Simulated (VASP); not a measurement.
A run of VASP 6.6.1:

INCAR

```
SYSTEM = Rb2Ni3S4
  ALGO = Normal
  EDIFF = 1E-7
  ENCUT = 520
  GGA = PS
  ISIF = 2
  ISMEAR = 0
  LASPH = .True.
  LCHARG = .True.
  LELF = .True.
  LREAL = .False.
  LVHAR = .True.
  LWAVE = .False.
  NBANDS = 46
  NELM = 100
  PREC = Accurate
  SIGMA = 0.02
```

Contents of KPOINTS:

```
k-points
0
Gamma
  6 6 6
  0 0 0
```

File POSCAR:

```
Rb2Ni3S4
1.0
    0.0000000000      4.9263879359      6.8046800958
    2.9047913204      0.0000000000      6.8046800958
    2.9047913204      4.9263879359      0.0000000000
Rb Ni S
2 3 4
Direct
    0.6590506423      0.6590506423      0.3409493577
    0.3409493577      0.3409493577      0.6590506423
    0.0000000000      0.0000000000      0.0000000000
    0.0000000000      0.0000000000      0.5000000000
    0.5000000000      0.5000000000      0.0000000000
    0.0633345274      0.7279333622      0.2720666378
    0.2720666378      0.9366654726      0.0633345274
    0.7279333622      0.0633345274      0.9366654726
    0.9366654726      0.2720666378      0.7279333622
```

Potentials or basis: VASP PAW PBE potentials, release 64 (Rb_sv, Ni, S).

Command:

```sh
$ cat potpaw_PBE.64/Rb_sv/POTCAR potpaw_PBE.64/Ni/POTCAR potpaw_PBE.64/S/POTCAR > POTCAR
$ mpirun -np 1 vasp_std > vasp.out
```

Hardware: 1 thread of Intel(R) Xeon(R) Platinum 8488C (Sapphire Rapids), on a shared host.

Task: How long does it take, and how much memory?

Result: Wall time 15 min on 1 thread of Intel(R) Xeon(R) Platinum 8488C (Sapphire Rapids), with other jobs on the host, peak memory 0.64 GiB. Counts: scf iterations 20, k points 46.
